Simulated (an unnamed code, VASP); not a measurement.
Two plane-wave programs on InAs

```
In As
1.0
     4.28600    0.00000    0.00000
    -2.14300    3.71178    0.00000
     0.00000    0.00000   28.00000
In As
1 1
Direct
  0.33333 0.66667 0.51280
  0.66667 0.33333 0.48720
```

Alike in both runs: task single point; functional PBE; dispersion D3(BJ); k mesh 9 × 9 × 1; occupations gaussian, width 0.01 eV; no spin polarisation.

|  | VASP | unnamed code |
| --- | --- | --- |
| version | VASP 6.6.1 | unnamed code |
| potentials or method | VASP PAW PBE potentials, release 64 (In_d, As), cutoff 400 eV | scalar-relativistic, plane waves, PAW |
| valence electrons in the cell | 18 | 28 |

VASP gave:

* gap on the k mesh at the Fermi level (eV): 0.98
* least direct gap on the mesh (eV): 0.98
* rms of the force components (eV/Å): 0.020

**Question.** Which values does the unnamed code return?

**Answer.** gap on the k mesh at the Fermi level (eV): 0.98; least direct gap on the mesh (eV): 0.98; rms of the force components (eV/Å): 0.022.

Atom by atom the forces differ by 0.002 eV/Å (rms over components). VASP's potentials hold 18 valence electrons a cell and the unnamed code's 28, so a difference there can come from the potentials and not from the codes.

How long it took:

|  | VASP | unnamed code |
| --- | --- | --- |
| wall time | not given | 9.2 s |
| run on | 1 core | 1 thread |
| processor | Intel Xeon 6975P-C (Granite Rapids) | Intel Xeon Platinum 8488C (Sapphire Rapids) |
| launch command | `mpirun -np 1 vasp_std > vasp.out` | `dft run input.yaml --threads 1 --pin off --max-ram 3072MiB --backend cpu --events-out ev --progress --plain --runs-dir out` |

Each time is that of a single run on a host shared with other jobs, which can slow it. A run may also have computed things that aren't shown. The unnamed code was a development build.
